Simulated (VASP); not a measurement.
Here is a VASP 6.6.1 calculation.

Contents of INCAR:

```
PREC     = Accurate       # precision mode
ENCUT    = 520            # plane-wave cutoff, eV
EDIFF    = 1E-6           # SCF threshold, eV
ISMEAR   = 0              # smearing method
SIGMA    = 0.1            # smearing width, eV
LREAL    = False          # projectors in reciprocal space
LASPH    = True           # aspherical terms in the spheres
NELM     = 200            # most SCF steps
ALGO     = Normal         # electronic algorithm
ISIF     = 2              # what is computed and relaxed
LWAVE    = False          # write WAVECAR
LCHARG   = True           # write CHGCAR
ISPIN    = 2              # spin polarisation
MAGMOM   = 7.46 0 0       # initial moments
LORBIT   = 11             # projections on sites
LMAXMIX  = 6              # l up to which the mixer works
LDIPOL   = True         
IDIPOL   = 3            
DIPOL    = 0.5 0.5 0.500
GGA      = PE             # functional
IVDW     = 12             # dispersion correction
LELF     = True           # ELF
LVHAR    = True         
LVACPOTAV= True         
NBANDS   = 27             # bands
GGA_COMPAT= False        
NELMDL   = -8
```

KPOINTS

```
regular mesh
0
Gamma
  6 6 1
```

POSCAR

```
GdClF
1.0
    3.6949531940      0.0000000000      0.0000000000
   -1.8474765970      3.1999233318      0.0000000000
    0.0000000000      0.0000000000     32.0000000000
Gd F Cl
1 1 1
Direct
    0.0000000000      0.0000000000      0.5066077777
    0.3333333333      0.6666666667      0.5420858566
    0.6666666667      0.3333333333      0.4513063656
```

Potentials or basis: VASP PAW PBE potentials, release 64 (Gd, F, Cl).

The run is started by

```bash
$ cat potpaw_PBE.64/Gd/POTCAR potpaw_PBE.64/F/POTCAR potpaw_PBE.64/Cl/POTCAR > POTCAR
$ mpirun -np 1 vasp_std > vasp.out
```

**Question.** Predict the site moments.

**Answer.** Gd +6.76; F +0.02; Cl -0.01 μB.

**Question.** Estimate the largest force.

**Answer.** 0.010 eV/Å.

Forces in eV/Å, atoms in the order of the input:
```
Gd   0.000  0.000  0.001
F    0.000  0.000  0.009
Cl   0.000  0.000 -0.010
```

 The state reached can hang on the start; a lower one may exist.

The PBE+D3(BJ) single point behind this (3 atoms in its input) took 20 min of wall time on one MPI rank of Intel Xeon 8259CL. The host was shared with other jobs.
